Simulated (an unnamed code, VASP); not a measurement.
Two plane-wave programs on Nb

INCAR

```
ALGO = Normal
EDIFF = 1E-6
ENCUT = 500
GGA = PS
GGA_COMPAT = False
ISIF = 2
ISMEAR = 0
LASPH = True
LCHARG = False
LREAL = False
LWAVE = False
NBANDS = 12
NELM = 120
PREC = Accurate
SIGMA = 0.15
```

The input KPOINTS:

```
k-points
0
Gamma
  20 20 20
```

The input POSCAR:

```
Nb
1.0
    0.0000000000      2.0092500000      2.2207500000
    2.0092500000      0.0000000000      2.2207500000
    2.0092500000      2.0092500000      0.0000000000
Nb
1
Direct
    0.0000000000      0.0000000000      0.0000000000
```

Input for the unnamed code:

```yaml
crystal:
  lattice:
    - [0.0, 2.00925, 2.22075]
    - [2.00925, 0.0, 2.22075]
    - [2.00925, 2.00925, 0.0]
  atoms:
    - { symbol: Nb, position: [0.0, 0.0, 0.0] }
basis:
  ecutwfc: 420
kpoints:
  mp_grid: { grid: [20, 20, 20] }
hamiltonian:
  xc: pbesol
scf:
  occupations: { method: gaussian, width: 0.15 }
output:
  forces: true
  stress: true
  eigenvalues: true
```

Change from the starting cell: strain -0.050 along x and y, +0.050 along z, atoms carried along.

Alike in both runs: task single point; functional PBEsol; k mesh 20 × 20 × 20; occupations gaussian, width 0.15 eV; no spin polarisation.

```csv
,VASP,unnamed code
version,VASP 6.6.1,unnamed code
potentials or method,"VASP PAW PBE potentials, release 64 (Nb_sv)","scalar-relativistic, plane waves, PAW"
plane-wave cutoff (eV),500,420
valence electrons in the cell,13,13
```

|  | VASP | unnamed code | unnamed code less VASP |
| --- | --- | --- | --- |
| gap on the k mesh at the Fermi level (eV) | none | none | - |
| pressure (GPa) | 0.2 | 0.6 | +0.34 |
| traceless stress, the component that is largest in VASP (GPa) | 11.11 | 11.17 | +0.057 |

VASP's potentials were made for PBE, not for PBEsol. A gap of «none» marks a metal or a gap that the smearing closes.

Time and hardware:

- unnamed code: 4.8 s of wall time on 1 thread of an Arm Neoverse V2, started by `dft run input.yaml --threads 1 --pin off --max-ram 2560MiB --backend cpu --events-out ev --progress --plain --runs-dir out`.

Each run was timed once on a shared host, so it is rough. A time includes anything else that the run computed. The unnamed code was a development build.
